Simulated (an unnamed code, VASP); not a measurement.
Fe: VASP beside the unnamed code

Contents of INCAR:

```
PREC = Accurate
ENCUT = 690
EDIFF = 1E-6
ISMEAR = -1
SIGMA = 0.05
LREAL = False
LASPH = True
NELM = 200
ALGO = Normal
ISIF = 2
LWAVE = False
LCHARG = True
ISPIN = 2
MAGMOM = 2.5
LORBIT = 11
LMAXMIX = 4
LELF = True
LVHAR = True
NBANDS = 18
GGA_COMPAT = False
```

The input KPOINTS:

```
Automatic mesh
0
Gamma
  21 21 21
```

Contents of POSCAR:

```
Fe
1.0
   -1.2658219825      1.2658219825      1.2658219825
    1.2658219825     -1.2658219825      1.2658219825
    1.2658219825      1.2658219825     -1.2658219825
Fe
1
Direct
    0.0000000000      0.0000000000      0.0000000000
```

Input for the unnamed code:

```yaml
crystal:
  lattice:
    - [-1.2658219825, 1.2658219825, 1.2658219825]
    - [1.2658219825, -1.2658219825, 1.2658219825]
    - [1.2658219825, 1.2658219825, -1.2658219825]
  atoms:
    - { symbol: Fe, position: [0.0, 0.0, 0.0], spin: 2.5 }
magnetization:
  spin_polarized: true
kpoints:
  mp_grid: { grid: [21, 21, 21] }
scf:
  occupations: { method: fermi_dirac, width: 0.05 }
hamiltonian:
  xc: lda
  pseudopotentials: { kind: paw }
output:
  forces: true
  stress: true
  eigenvalues: true
```

Change from the starting cell: volume scaled by 0.779, to set the pressure.

Alike in both runs: task single point; functional LDA; k mesh 21 × 21 × 21; occupations fermi-dirac, width 0.05 eV; collinear spin.

|  | VASP | unnamed code |
| --- | --- | --- |
| version | VASP 6.6.1 | unnamed code |
| potentials or method | VASP PAW LDA potentials, release 64 (Fe_sv) | PAW with the unnamed code's default frozen-core files, scalar-relativistic |
| plane-wave cutoff (eV) | 690 | 420 |
| valence electrons in the cell | 16 | 16 |

|  | VASP | unnamed code | unnamed code less VASP |
| --- | --- | --- | --- |
| pressure (GPa) | 105.3 | 108.6 | +3.30 |
| net moment per atom (μB) | 1.33 | 1.40 | +0.071 |
| size of the moment on the site where the two differ most (μB) | 1.31 | 1.38 | +0.070 |

LDA's correlation is that of Perdew and Zunger in VASP and of Perdew and Wang (1992) in the unnamed code. Site moments also hang on the region over which each program counts them. Both programs put the cell under a high pressure, so it lies far from rest at this level.

Noted on VASP's run: the cell as given lies far from equilibrium.

Run times:

|  | VASP | unnamed code |
| --- | --- | --- |
| wall time | not given | 2.9 s |
| run on | 1 core | 2 threads |
| processor | Intel Xeon Platinum 8259CL (Skylake/Cascade Lake) | Arm Neoverse V2 |
| launch command | `mpirun -np 1 vasp_std > vasp.out` | `dft run input.yaml --threads 2 --pin off --max-ram 7168MiB --backend cpu --events-out ev --progress --plain --runs-dir out` |

Each time is that of a single run on a shared host, so it is rough. A time includes anything else that the run computed. The unnamed code was a development build. These times show the scale of the cost.
